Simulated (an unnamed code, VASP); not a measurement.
ZnO: VASP beside the unnamed code

```
Zn O
1.0
     3.23052    0.00000    0.00000
    -1.61526    2.79771    0.00000
     0.00000    0.00000    5.21394
Zn O
2 2
Direct
  0.66667 0.33333 0.50064
  0.33333 0.66667 0.00064
  0.66667 0.33333 0.87967
  0.33333 0.66667 0.37967
```

Alike in both runs: functional PBEsol; k mesh 9 × 9 × 6; occupations gaussian, width 0.02 eV; no spin polarisation.

The unnamed code relaxed the structure, and its values are those at the end. VASP's run is a single point on that final structure, the one shown.

```csv
,VASP,unnamed code
version,VASP 6.6.1,unnamed code
potentials or method,"VASP PAW PBE potentials, release 64 (Zn, O_h)","scalar-relativistic, plane waves, PAW"
plane-wave cutoff (eV),1340,420
valence electrons in the cell,36,36
```

```tsv
	VASP	unnamed code	unnamed code less VASP
gap on the k mesh at the Fermi level (eV)	0.69	0.70	+0.012
least direct gap on the mesh (eV)	0.69	0.70	+0.012
pressure (GPa)	0.8	0.0	-0.81
```

VASP's potentials were made for PBE, not for PBEsol. With one functional, cell and mesh, what is left measures potentials, basis and numerics.

How long it took:

|  | VASP | unnamed code |
| --- | --- | --- |
| wall time | not given | 3.9 s |
| run on | 1 core | 8 threads |
| processor | AMD EPYC 9R45 (Zen 5) | Arm Neoverse V1 |
| launch command | `mpirun -np 1 vasp_std > vasp.out` | `dft run input.yaml --threads 8 --pin off --max-ram 16384MiB --backend cpu --events-out ev --progress --plain --runs-dir out` |

Each time is that of a single run on a shared host, so it is rough. The unnamed code's time covers its whole relaxation, of 4 steps. The unnamed code was a development build.
